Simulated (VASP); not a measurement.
# RaSi2: single point with PBE

The system is RaSi2.

```
CELL_PARAMETERS angstrom
4.42210 0.00000 0.00000
-2.21105 3.82965 0.00000
0.00000 0.00000 5.43594
ATOMIC_POSITIONS crystal
Ra 0.00000 0.00000 0.00000
Si 0.33333 0.66667 0.50000
Si 0.66667 0.33333 0.50000
```

| Quantity | Value |
| --- | --- |
| Program | VASP 6.6.1 |
| Task | single point |
| Functional | PBE |
| Potentials or basis | VASP PAW PBE potentials, release 64 (Ra_sv, Si) |
| Cutoff | 500 eV |
| k mesh | 4 × 4 × 4 |
| Occupations | gaussian, width 0.05 eV |
| Spin | no spin polarisation |
| Dipole correction | no |
| Further INCAR settings | ALGO = Normal; EDIFF = 1e-06; NBANDS = 16 |

```yaml
Pressure: -4.8 GPa
Band_gap_on_the_k_mesh: zero (bands 9 and 10 overlap by 0.61 eV)
```

Stress tensor (GPa, compression positive):
```
-4.79  0.00  0.00
 0.00 -4.79  0.00
 0.00  0.00 -4.69
```

Levels at points of the mesh, in eV from the Fermi level:
```
           k point  band 5  band 6  band 7  band 8  band 9  band 10  band 11  band 12  band 13  band 14
(0.00, 0.00, 0.00)   -9.84   -1.72   -1.72   -1.69   -1.60    -0.44     2.01     2.01     3.82     3.93
(0.50, 0.00, 0.00)   -7.88   -6.84   -2.47   -1.88   -0.79     0.53     1.58     3.16     3.89     5.77
(0.00, 0.00, 0.50)   -8.87   -3.70   -1.59   -1.59   -1.45     1.23     1.23     2.11     2.68     2.68
(0.50, 0.00, 0.50)   -8.28   -6.40   -2.77   -1.37   -0.86     0.22     3.33     3.86     5.24     5.55
```

It took 35 s on 1 thread of Intel Xeon 8259CL (shared host), peak memory 0.2 GiB.

Caveat: the k points lie up to 0.41 Å⁻¹ apart, too coarse for converged energies and pressures of a metal; spin-orbit coupling is left out, which moves the levels of the heavy elements.
